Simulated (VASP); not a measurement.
Crystal: Ag.

```
Ag
1.0
     0.00000    2.05218    2.05218
     2.05218    0.00000    2.05218
     2.05218    2.05218    0.00000
Ag
1
Direct
  0.00000 0.00000 0.00000
```

| Quantity | Value |
| --- | --- |
| Program | VASP 6.6.1 |
| Task | relaxation of cell and atoms |
| Functional | PBE |
| Potentials or basis | VASP PAW PBE potentials, release 64 (Ag) |
| Cutoff | 500 eV |
| k mesh | 16 × 16 × 16 |
| Occupations | fermi-dirac, width 0.5 eV |
| Spin | no spin polarisation |

At the start: pressure 3.7 GPa; volume 17.29 Å³/atom.

Problem. How do energy, volume and symmetry change on relaxing?

Solution. Over 3 steps the energy falls by 7.3 meV/atom and the volume is 17.95 Å³/atom (+3.8 %); space group Fm-3m (No. 225, to 0.1 Å) before and after.

Step by step:
| step | energy change (eV) | largest force (eV/Å) | pressure (GPa) | volume (Å³) |
| --- | --- | --- | --- | --- |
| 1 | 0.0000 | 0.0000 | 3.66 | 17.29 |
| 2 | -0.0055 | 0.0000 | -1.57 | 18.29 |
| 3 | -0.0073 | 0.0000 | 0.01 | 17.95 |

Final structure:
```cif
data_structure
_symmetry_space_group_name_H-M 'P 1'
_symmetry_Int_Tables_number 1
_cell_length_a 2.9388
_cell_length_b 2.9388
_cell_length_c 2.9388
_cell_angle_alpha 60.000
_cell_angle_beta 60.000
_cell_angle_gamma 60.000
_cell_volume 17.95
loop_
_atom_site_label
_atom_site_type_symbol
_atom_site_fract_x
_atom_site_fract_y
_atom_site_fract_z
_atom_site_occupancy
Ag1 Ag 0.00000 0.00000 0.00000 1
```

Caveat: so wide a smearing shifts energies and pressures.

The PBE cell relaxation behind this took 25 s of wall time on one MPI rank of Intel Xeon (Emerald Rapids). Launch command: `mpirun -np 1 vasp_std > vasp.out`. The host was shared with other jobs, which can slow a run.
